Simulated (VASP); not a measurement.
A run of VASP 6.6.1 is set up as follows.

INCAR

```
PREC     = Accurate       # precision mode
ENCUT    = 500            # plane-wave cutoff, eV
EDIFF    = 1E-6           # SCF threshold, eV
ISMEAR   = 0              # smearing method
SIGMA    = 0.1            # smearing width, eV
LREAL    = False          # projectors in reciprocal space
LASPH    = True           # aspherical terms in the spheres
NELM     = 120            # most SCF steps
ALGO     = Normal         # electronic algorithm
ISIF     = 2              # what is computed and relaxed
LWAVE    = False          # write WAVECAR
LCHARG   = False          # write CHGCAR
GGA      = PE             # functional
NBANDS   = 15             # bands
GGA_COMPAT= False
```

Contents of KPOINTS:

```
regular mesh
0
Gamma
  10 10 10
```

POSCAR

```
Al2Pt
1.0
    0.0000000000      2.9124182219      2.9124182219
    2.9124182219      0.0000000000      2.9124182219
    2.9124182219      2.9124182219      0.0000000000
Al Pt
2 1
Direct
    0.2500000000      0.2500000000      0.2500000000
    0.7500000000      0.7500000000      0.7500000000
    0.0000000000      0.0000000000      0.0000000000
```

Potentials or basis: VASP PAW PBE potentials, release 64 (Al, Pt).

Command:

```bash
$ cat potpaw_PBE.64/Al/POTCAR potpaw_PBE.64/Pt/POTCAR > POTCAR
$ mpirun -np 1 vasp_std > vasp.out
```

Q: Estimate the pressure.

A: 9.0 GPa.

Q: Estimate the band gap on the k mesh.

A: Zero (bands 8 and 9 overlap by 5.54 eV).

Caveat: the cell stands under pressure; spin-orbit coupling is left out, which moves the levels of the heavy elements.

Time and hardware: the PBE single point behind this (3 atoms in its input) took 13 s (wall time) on one MPI rank of AMD EPYC 9R45 (Zen 5). The host was shared, so the time is rough.
